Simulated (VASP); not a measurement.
# Be3TeSe2 (P-4m2) in VASP: relaxation of cell and atoms with PBE

Aim: the relaxation of cell and atoms of Be3TeSe2 with PBE.

Everything below comes from runs of VASP 6.6.1. Logs are shortened: lines on timing, memory, paths and dates and some standing lists are left out, and cuts for length are marked.

### Step 1. The cell of the first run

The structure is tetragonal, space group P-4m2 (No. 115). Conventional cell: a = 3.822 Å, b = 3.822 Å, c = 15.687 Å, α = 90.00°, β = 90.00°, γ = 90.00°. Be (site symmetry 2mm) has 2 Se at 2.28 Å and 2 Te at 2.40 Å within 3.0 Å. Within 3.0 Å of Be (site symmetry 2mm) lie 4 Se at 2.27 to 2.28 Å. Within 3.0 Å of Be (site symmetry -4m2) lie 4 Se at 2.27 Å. Be (site symmetry -4m2) has 4 Te at 2.40 Å within 3.2 Å. Within 3.2 Å of Te (site symmetry 2mm) lie 4 Be at 2.40 Å. Se (site symmetry 2mm) has 4 Be at 2.28 Å within 3.0 Å. Within 3.0 Å of Se (site symmetry 2mm) lie 4 Be at 2.27 Å.

### Step 2. Relaxation of cell and atoms, PBE

INCAR reads:

```
PREC = Accurate
ENCUT = 600
EDIFF = 1E-7
ISMEAR = 0
SIGMA = 0.02
LREAL = F
LASPH = T
NELM = 60
ALGO = Normal
ISIF = 3
LWAVE = F
LCHARG = F
GGA = PE
IBRION = 2
NSW = 100
EDIFFG = -0.01
```

KPOINTS reads:

```
Automatic mesh
0
Gamma
  8 8 2
```

POSCAR reads:

```
Be3TeSe2
1.0
    3.8220500712      0.0000000000      0.0000000000
    0.0000000000      3.8220500712      0.0000000000
    0.0000000000      0.0000000000     15.6866262072
Be Te Se
6 2 4
Direct
    0.5000000000      0.5000000000      0.1852463662
    0.0000000000      0.0000000000      0.3438476918
    0.5000000000      0.5000000000      0.5000000000
    0.0000000000      0.0000000000      0.6561523082
    0.5000000000      0.5000000000      0.8147536338
    0.0000000000      0.0000000000      0.0000000000
    0.0000000000      0.5000000000      0.0923066129
    0.5000000000      0.0000000000      0.9076933871
    0.5000000000      0.0000000000      0.2648217453
    0.0000000000      0.5000000000      0.4222000452
    0.5000000000      0.0000000000      0.5777999548
    0.0000000000      0.5000000000      0.7351782547
```

Potentials or basis: VASP PAW PBE potentials, release 64 (Be, Te, Se).

Run with:

```
> cat potpaw_PBE.64/Be/POTCAR potpaw_PBE.64/Te/POTCAR potpaw_PBE.64/Se/POTCAR > POTCAR
> mpirun -np 1 vasp_std > vasp.out
```

OUTCAR:

```text
PREC = Accurate
   ENCUT = 600
   EDIFF = 1E-7
   ISMEAR = 0
   LREAL = F
   LASPH = T
   NELM = 60
   ISIF = 3
   GGA = PE
   IBRION = 2
   NSW = 100
   EDIFFG = -0.01

 ion  position               nearest neighbor table
   1  0.500  0.500  0.185-   9 2.28   9 2.28   7 2.40   7 2.40
   2  0.000  0.000  0.344-  10 2.27  10 2.27   9 2.28   9 2.28
   3  0.500  0.500  0.500-  10 2.27  11 2.27  11 2.27  10 2.27
   4  0.000  0.000  0.656-  11 2.27  11 2.27  12 2.28  12 2.28
   5  0.500  0.500  0.815-  12 2.28  12 2.28   8 2.40   8 2.40
   6  0.000  0.000  0.000-   7 2.40   8 2.40   7 2.40   8 2.40
   7  0.000  0.500  0.092-   6 2.40   6 2.40   1 2.40   1 2.40
   8  0.500  0.000  0.908-   6 2.40   6 2.40   5 2.40   5 2.40
   9  0.500  0.000  0.265-   2 2.28   2 2.28   1 2.28   1 2.28
  10  0.000  0.500  0.422-   3 2.27   3 2.27   2 2.27   2 2.27
  11  0.500  0.000  0.578-   3 2.27   3 2.27   4 2.27   4 2.27
  12  0.000  0.500  0.735-   4 2.28   4 2.28   5 2.28   5 2.28

  LATTYP: Found a simple tetragonal cell.
 ALAT       =     3.8220500712
 C/A-ratio  =     4.1042440353

  Lattice vectors:

 A1 = (   3.8220500712,   0.0000000000,   0.0000000000)
 A2 = (   0.0000000000,   3.8220500712,   0.0000000000)
 A3 = (   0.0000000000,   0.0000000000,  15.6866262072)

Analysis of symmetry for initial positions (statically):
=====================================================================
 Subroutine PRICEL returns:
 Original cell was already a primitive cell.

 Routine SETGRP: Setting up the symmetry group for a
 simple tetragonal supercell.

 Subroutine GETGRP returns: Found  8 space group operations
 (whereof  8 operations were pure point group operations)
 out of a pool of 16 trial point group operations.

The static configuration has the point symmetry D_2d.

Analysis of symmetry for dynamics (positions and initial velocities):
=====================================================================
 Subroutine PRICEL returns:
 Original cell was already a primitive cell.

 Routine SETGRP: Setting up the symmetry group for a
 simple tetragonal supercell.

 Subroutine GETGRP returns: Found  8 space group operations
 (whereof  8 operations were pure point group operations)
 out of a pool of 16 trial point group operations.

The dynamic configuration has the point symmetry D_2d.

 Subroutine INISYM returns: Found  8 space group operations
 (whereof  8 operations are pure point group operations),
 and found     1 'primitive' translations

----------------------------------------------------------------------------------------

                                     Primitive cell

  volume of cell :     229.1513

  direct lattice vectors                    reciprocal lattice vectors
     3.822050071  0.000000000  0.000000000     0.261639691  0.000000000  0.000000000
     0.000000000  3.822050071  0.000000000     0.000000000  0.261639691  0.000000000
     0.000000000  0.000000000 15.686626207     0.000000000  0.000000000  0.063748571

  length of vectors
     3.822050071  3.822050071 15.686626207     0.261639691  0.261639691  0.063748571

  position of ions in fractional coordinates (direct lattice)
     0.500000000  0.500000000  0.185246366
     0.000000000  0.000000000  0.343847692
     0.500000000  0.500000000  0.500000000
     0.000000000  0.000000000  0.656152308
     0.500000000  0.500000000  0.814753634
     0.000000000  0.000000000  0.000000000
     0.000000000  0.500000000  0.092306613
     0.500000000  0.000000000  0.907693387
     0.500000000  0.000000000  0.264821745
     0.000000000  0.500000000  0.422200045
     0.500000000  0.000000000  0.577799955
     0.000000000  0.500000000  0.735178255

  ion indices of the primitive-cell ions
   primitive index   ion index
                 1           1
                 2           2
                 3           3
                 4           4
                 5           5
                 6           6
                 7           7
                 8           8
                 9           9
                10          10
                11          11
                12          12

----------------------------------------------------------------------------------------

 KPOINTS: Automatic mesh

Automatic generation of k-mesh.
 Grid dimensions read from file:
 generate k-points for:    8    8    2

 Generating k-lattice:

  Cartesian coordinates                     Fractional coordinates (reciprocal lattice)
     0.032704961  0.000000000  0.000000000     0.125000000  0.000000000  0.000000000
     0.000000000  0.032704961  0.000000000     0.000000000  0.125000000  0.000000000
     0.000000000  0.000000000  0.031874285     0.000000000  0.000000000  0.500000000

  Length of vectors
     0.032704961  0.032704961  0.031874285

  Shift w.r.t. Gamma in fractional coordinates (k-lattice)
     0.000000000  0.000000000  0.000000000

 Subroutine IBZKPT returns following result:
 ===========================================

 Found     30 irreducible k-points:

 Following reciprocal coordinates:
            Coordinates               Weight
  0.000000  0.000000  0.000000      1.000000
  0.125000  0.000000  0.000000      4.000000
  0.250000  0.000000  0.000000      4.000000
  0.375000  0.000000  0.000000      4.000000
  0.500000  0.000000  0.000000      2.000000
  0.125000  0.125000  0.000000      4.000000
[... 16 lines left out ...]
  0.375000  0.125000  0.500000      8.000000
  0.500000  0.125000  0.500000      4.000000
 [... further k-points ...]
   k-points           NKPTS =     30   k-points in BZ     NKDIM =     30   number of bands    NBANDS=     31
   number of dos      NEDOS =    301   number of ions     NIONS =     12
   total plane-waves  NPLWV = 129024
   dimension x,y,z NGX =    32 NGY =   32 NGZ =  126
   dimension x,y,z NGXF=    64 NGYF=   64 NGZF=  252
   ions per type =               6   2   4
   NGX,Y,Z   is equivalent  to a cutoff of  13.92, 13.92, 13.35 a.u.
   NGXF,Y,Z  is equivalent  to a cutoff of  27.84, 27.84, 26.71 a.u.
 SYSTEM =  unknown system
   PREC   = accura    normal or accurate (medium, high low for compatibility)
   ISTART =      0    job   : 0-new  1-cont  2-samecut
   ICHARG =      2    charge: 1-file 2-atom 10-const
   ISPIN  =      1    spin polarized calculation?
   LNONCOLLINEAR =      F non collinear calculations
   LSORBIT =      F    spin-orbit coupling
   LASPH  =      T    aspherical Exc in radial PAW
   ENCUT  =  600.0 eV  44.10 Ry    6.64 a.u.   7.63  7.63 31.33*2*pi/ulx,y,z
   NELM   =     60;   NELMIN=  2; NELMDL= -5     # of ELM steps
   EDIFF  = 0.1E-06   stopping-criterion for ELM
   LREAL  =      F    real-space projection
   EDIFFG = -.1E-01   stopping-criterion for IOM
   NSW    =    100    number of steps for IOM
   IBRION =      2    ionic relax: 0-MD 1-quasi-New 2-CG
   NFREE  =      1    steps in history (QN), initial steepest desc. (CG)
   ISIF   =      3    stress and relaxation
   ISYM   =      2    0-nonsym 1-usesym 2-fastsym
   POTIM  = 0.5000    time-step for ionic-motion
   TEBEG  =    0.0;   TEEND  =   0.0 temperature during run
   PSTRESS=    0.0 pullay stress
   NELECT =      48.0000    total number of electrons
   NUPDOWN=      -1.0000    fix difference up-down
   EMIN   =  10.00;   EMAX   =-10.00  energy-range for DOS
   EFERMI =   0.00;   METHOD = LEGACY
   ISMEAR =     0;   SIGMA  =   0.02  broadening in eV -4-tet -1-fermi 0-gaus
   EFERMI_NEDOS =   21; number of points for ismear=-14 and -15
   IALGO  =     38    algorithm
   IMIX   =      4    mixing-type and parameters
     AMIX     =   0.40;   BMIX     =  1.00
     AMIX_MAG =   1.60;   BMIX_MAG =  1.00
  volume/ion in A,a.u.               =      19.10       128.87
  Fermi-wavevector in a.u.,A,eV,Ry     =   0.972257  1.837300 12.861369  0.945284
  Thomas-Fermi vector in A             =   2.102541
   LORBIT       =      0    0 simple, 1 ext, 2 COOP (PROOUT), +10 PAW based schemes
   GGA     = PE    functional components
   LHFCALC =     F    Hartree Fock is set to
   AEXX    =    0.0000 exact exchange contribution
   IVDW    =     0    specifies the selected vdW correction
   LEPSILON=     F    determine dielectric tensor
   LRPA    =     F    only Hartree local field effects (RPA)
 conjugate gradient relaxation of ions
 non-spin polarized calculation
 Gauss-broadening in eV      SIGMA  =   0.02
  energy-cutoff  :      600.00
  volume of cell :      229.15
 maximum number of plane-waves:      7677
 NGX is ok and might be reduce to    32

--------------------------------------- Ionic step        1  -------------------------------------------

 number of electron      47.9999999 magnetization

 Free energy of the ion-electron system (eV)
  ---------------------------------------------------
  ext. energy  EPLUGINS =         0.00000000
  ---------------------------------------------------
  free energy    TOTEN  =       -50.29616921 eV

  energy without entropy =      -50.29616921  energy(sigma->0) =      -50.29616921

------------------------ aborting loop because EDIFF is reached ----------------------------------------

  FORCE on cell =-STRESS in cart. coord.  units (eV):
  Direction    XX          YY          ZZ          XY          YZ          ZX
  --------------------------------------------------------------------------------------
  -------------------------------------------------------------------------------------
  Total       -0.7658660     -0.7658660      1.8606722      0.0000000     -0.0000000      0.0000000
  in kB       -5.3547732     -5.3547732     13.0094268      0.0000000     -0.0000000      0.0000000
  external PRESSURE =       0.7666268 kB  Pullay stress =       0.0000000 kB
[... 119 lines left out ...]
  FREE ENERGIE OF THE ION-ELECTRON SYSTEM (eV)
  ---------------------------------------------------
  free  energy   TOTEN  =       -50.3227444131 eV

  energy  without entropy=      -50.3227444131  energy(sigma->0) =      -50.32274441

[... ionic steps 4 to 9 ...]

--------------------------------------- Ionic step       10  -------------------------------------------

 number of electron      47.9999996 magnetization

------------------------ aborting loop because EDIFF is reached ----------------------------------------

  FORCE on cell =-STRESS in cart. coord.  units (eV):
  Direction    XX          YY          ZZ          XY          YZ          ZX
  --------------------------------------------------------------------------------------
  -------------------------------------------------------------------------------------
  Total       -0.0754818     -0.0754818     -0.1093092      0.0000000      0.0000000      0.0000000
  in kB       -0.5266039     -0.5266039     -0.7626026      0.0000000      0.0000000      0.0000000
  external PRESSURE =      -0.6052702 kB  Pullay stress =       0.0000000 kB
[... 77 lines left out ...]
  energy  without entropy=      -50.3249166350  energy(sigma->0) =      -50.32491664

--------------------------------------- Ionic step       12  -------------------------------------------

 number of electron      47.9999997 magnetization

 Free energy of the ion-electron system (eV)
  ---------------------------------------------------
  ext. energy  EPLUGINS =         0.00000000
  ---------------------------------------------------
  free energy    TOTEN  =       -50.32495261 eV

  energy without entropy =      -50.32495261  energy(sigma->0) =      -50.32495261

 E-fermi :   4.3140     XC(G=0):  -9.2208

 val. band max:        4.2061889551   @ k =   0.0000   0.0000   0.0000
 cond. band min:       6.1680312614   @ k =   0.0000   0.0000   0.0000
 fundamental gap:      1.9618423063
 Fermi energy:         4.3140273325

 k-point     1 :       0.0000    0.0000    0.0000
  band No.  band energies     occupation
      1      -9.8021      2.00000
      2      -9.4591      2.00000
      3      -8.9803      2.00000
      4      -8.4384      2.00000
      5      -7.6668      2.00000
      6      -6.8141      2.00000
[... 805 lines left out ...]
     30       8.6372      0.00000
     31       9.0282      0.00000

 [... further k-points ...]

------------------------ aborting loop because EDIFF is reached ----------------------------------------

  FORCE on cell =-STRESS in cart. coord.  units (eV):
  Direction    XX          YY          ZZ          XY          YZ          ZX
  --------------------------------------------------------------------------------------
  -------------------------------------------------------------------------------------
  Total       -0.0019656     -0.0019656      0.0113680      0.0000000     -0.0000000     -0.0000000
  in kB       -0.0137257     -0.0137257      0.0793807      0.0000000     -0.0000000     -0.0000000
  external PRESSURE =       0.0173097 kB  Pullay stress =       0.0000000 kB
[... 27 lines left out ...]
  FREE ENERGIE OF THE ION-ELECTRON SYSTEM (eV)
  ---------------------------------------------------
  free  energy   TOTEN  =       -50.3249526096 eV

  energy  without entropy=      -50.3249526096  energy(sigma->0) =      -50.32495261

 reached required accuracy - stopping structural energy minimisation
```

Run time: 16 min. Hardware: 1 thread of AMD EPYC 9R45 (Zen 5), shared host; peak memory 0.52 GiB.

What came out:

* Free energy: -50.3250 eV
* Relaxed volume: 19.12 Å³/atom
* Relaxed cell: a = 3.788 Å, b = 3.788 Å, c = 15.990 Å, α = 90.00°, β = 90.00°, γ = 90.00°
* Space group after relaxing (to 0.1 Å): P-4m2 (No. 115)
* Energy gained by relaxing: 2.4 meV/atom
* Ionic steps: 12
* Pressure after relaxing: 0.0 GPa
* Largest force after relaxing: 0.006 eV/Å
* Band gap on the k mesh: 1.96 eV

Forces in eV/Å, atoms in the order of the input:
```
Be   0.000  0.000 -0.004
Be   0.000  0.000  0.002
Be   0.000  0.000  0.000
Be   0.000  0.000 -0.002
Be   0.000  0.000  0.004
Be   0.000  0.000  0.000
Te   0.000  0.000 -0.002
Te   0.000  0.000  0.002
Se   0.000  0.000 -0.001
Se   0.000  0.000  0.006
Se   0.000  0.000 -0.006
Se   0.000  0.000  0.001
```

Step by step:
| step | energy change (eV) | largest force (eV/Å) | pressure (GPa) | volume (Å³) |
| --- | --- | --- | --- | --- |
| 1 | 0.0000 | 0.0922 | 0.08 | 229.15 |
| 2 | -0.0167 | 0.0565 | -0.01 | 229.45 |
| 3 | -0.0266 | 0.0781 | -0.14 | 229.88 |
| 4 | -0.0266 | 0.0740 | -0.13 | 229.87 |
| 5 | -0.0276 | 0.0259 | 0.07 | 229.20 |
| 6 | -0.0276 | 0.0262 | 0.07 | 229.19 |
| 7 | -0.0279 | 0.0328 | 0.01 | 229.40 |
| 8 | -0.0280 | 0.0507 | -0.15 | 229.97 |
| 9 | -0.0281 | 0.0427 | -0.08 | 229.71 |
| 10 | -0.0284 | 0.0335 | -0.06 | 229.65 |
| 11 | -0.0287 | 0.0112 | -0.02 | 229.51 |
| 12 | -0.0288 | 0.0059 | 0.00 | 229.45 |

Final structure:
```yaml
crystal:
  lattice:
    - [3.78807, 0.00000, 0.00000]
    - [0.00000, 3.78807, 0.00000]
    - [0.00000, 0.00000, 15.98985]
  atoms:
    - { symbol: Be, position: [0.50000, 0.50000, 0.18498] }
    - { symbol: Be, position: [0.00000, 0.00000, 0.34236] }
    - { symbol: Be, position: [0.50000, 0.50000, 0.50000] }
    - { symbol: Be, position: [0.00000, 0.00000, 0.65764] }
    - { symbol: Be, position: [0.50000, 0.50000, 0.81502] }
    - { symbol: Be, position: [0.00000, 0.00000, 0.00000] }
    - { symbol: Te, position: [0.00000, 0.50000, 0.09205] }
    - { symbol: Te, position: [0.50000, 0.00000, 0.90795] }
    - { symbol: Se, position: [0.50000, 0.00000, 0.26346] }
    - { symbol: Se, position: [0.00000, 0.50000, 0.42113] }
    - { symbol: Se, position: [0.50000, 0.00000, 0.57887] }
    - { symbol: Se, position: [0.00000, 0.50000, 0.73654] }
```

Caveat: spin-orbit coupling is left out, which moves the levels of the heavy elements.
